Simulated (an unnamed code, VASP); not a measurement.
## Two plane-wave programs on CsH

POSCAR

```
CsH
1.0
    2.2775580548      1.3149487560      3.7139635029
   -2.2775580548      1.3149487560      3.7139635029
    0.0000000000     -2.6298975121      3.7139635029
Cs H
1 1
Direct
    0.5000000000      0.5000000000      0.5000000000
    0.0000000000      0.0000000000      0.0000000000
```

Contents of INCAR.step1:

```
SYSTEM = CsH
PREC = Accurate
ENCUT = 520
EDIFF = 1E-5
ISMEAR = 0
SIGMA = 0.02
LREAL = .False.
LASPH = .True.
NELM = 60
ALGO = Normal
ISIF = 2
LWAVE = .True.
GGA = PE
NBANDS = 12
```

Contents of INCAR.step2:

```
SYSTEM = CsH
PREC = Accurate
ENCUT = 520
EDIFF = 1E-7
ISMEAR = 0
SIGMA = 0.02
LREAL = .False.
LASPH = .True.
NELM = 60
ALGO = Normal
ISIF = 2
LWAVE = .False.
LCHARG = .True.
GGA = PE
LHFCALC = .True.
HFSCREEN = 0.2079
PRECFOCK = Normal
LELF = .True.
LVHAR = .True.
ISTART = 1
NBANDS = 12
```

Contents of KPOINTS:

```
Automatic mesh
0
Gamma
  6 6 6
  0 0 0
```

Input for the unnamed code:

```yaml
crystal:
  lattice:
    - [2.2775580548, 1.314948756, 3.7139635029]
    - [-2.2775580548, 1.314948756, 3.7139635029]
    - [0.0, -2.6298975121, 3.7139635029]
  atoms:
    - { symbol: Cs, position: [0.5, 0.5, 0.5] }
    - { symbol: H, position: [0.0, 0.0, 0.0] }
basis:
  ecutwfc: 420
kpoints:
  mp_grid: { grid: [6, 6, 6] }
  band_path:
    path:
      - [[0.0, 0.0, 0.0], [0.5, 0.5, 0.5], [0.74976319, 0.25023681, 0.5]]
      - [[0.5, -0.25023681, 0.25023681], [0.5, 0.0, 0.0], [0.0, 0.0, 0.0], [0.3751184, -0.3751184, 0.0]]
      - [[0.6248816, 0.0, 0.3751184], [0.5, 0.0, 0.5], [0.0, 0.0, 0.0]]
    npoints: 4
hamiltonian:
  xc: hse06
scf:
  occupations: { method: gaussian, width: 0.02 }
output:
  forces: true
  stress: true
  eigenvalues: true
  populations: true
  dos: { projected: true, de: 0.02 }
  bader: false
  write_density: true
  write_potential: true
  elf: true
  volumetric_format: npy
```

Alike in both runs: task single point; functional HSE06; k mesh 6 × 6 × 6; occupations gaussian, width 0.02 eV; no spin polarisation.

|  | VASP | unnamed code |
| --- | --- | --- |
| version | VASP 6.6.1 | unnamed code |
| potentials or method | VASP PAW PBE potentials, release 64 (Cs_sv, H) | scalar-relativistic, plane waves, PAW |
| plane-wave cutoff (eV) | 520 | 420 |
| valence electrons in the cell | 10 | 10 |

```csv
,VASP,unnamed code,unnamed code less VASP
gap on the k mesh at the Fermi level (eV),3.27,3.28,+0.012
least direct gap on the mesh (eV),3.27,3.29,+0.012
pressure (GPa),-0.2,-0.1,+0.01
```

The unnamed code's warnings: stress exchange threshold loose, stress scf threshold loose.

Neither program's run includes spin-orbit coupling.

Time and hardware:

|  | unnamed code | VASP |
| --- | --- | --- |
| wall time | 244 s | not given |
| run on | 1 thread | 1 core |
| processor | Intel Xeon 6975P-C (Granite Rapids) | AMD EPYC 7R13 (Zen 3) |
| launch command | `dft run input.yaml --threads 1 --pin off --max-ram 2048MiB --backend cpu --events-out ev --progress --plain --runs-dir out` | `mpirun -np 1 vasp_std > vasp.out` |

Each time is that of a single run on a shared host, so it is rough. A time includes anything else that the run computed. The unnamed code was a development build.
